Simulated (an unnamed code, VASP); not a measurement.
# One calculation of C, two programs

```
C
1.0
     0.00000    1.82465    1.69113
     1.82465    0.00000    1.69113
     1.82465    1.82465    0.00000
C
2
Direct
  0.50000 0.50000 0.50000
  0.75000 0.75000 0.75000
```

Change from the starting cell: strain +0.025 along x and y, -0.050 along z, atoms carried along.

Alike in both runs: task single point; functional r2SCAN; k mesh 12 × 12 × 12; occupations gaussian, width 0.05 eV; no spin polarisation.

|  | VASP | unnamed code |
| --- | --- | --- |
| version | VASP 6.6.1 | unnamed code |
| potentials or method | VASP PAW PBE potentials, release 64 (C_h) | scalar-relativistic, plane waves, PAW |
| plane-wave cutoff (eV) | 1430 | 500 |
| valence electrons in the cell | 8 | 8 |

```csv
,VASP,unnamed code,unnamed code less VASP
gap on the k mesh at the Fermi level (eV),2.43,2.43,-0.001
least direct gap on the mesh (eV),4.54,4.54,+0.002
pressure (GPa),0.4,1.0,+0.63
"traceless stress, the component that is largest in VASP (GPa)",46.40,46.29,-0.112
```

VASP's potentials were made for PBE, not for r2SCAN.

Time and hardware:

|  | VASP | unnamed code |
| --- | --- | --- |
| wall time | not given | 1.4 s |
| run on | 1 core | 2 threads |
| processor | AMD EPYC 7R13 (Zen 3) | virtual AMD Turin (Zen 5) |
| launch command | `mpirun -np 1 vasp_std > vasp.out` | `dft run input.yaml --threads 2 --pin off --max-ram 5120MiB --backend cpu --events-out ev --progress --plain --runs-dir out` |

Each run was timed once on a host shared with other jobs, which can slow it. A time includes anything else that the run computed. The unnamed code was a development build.
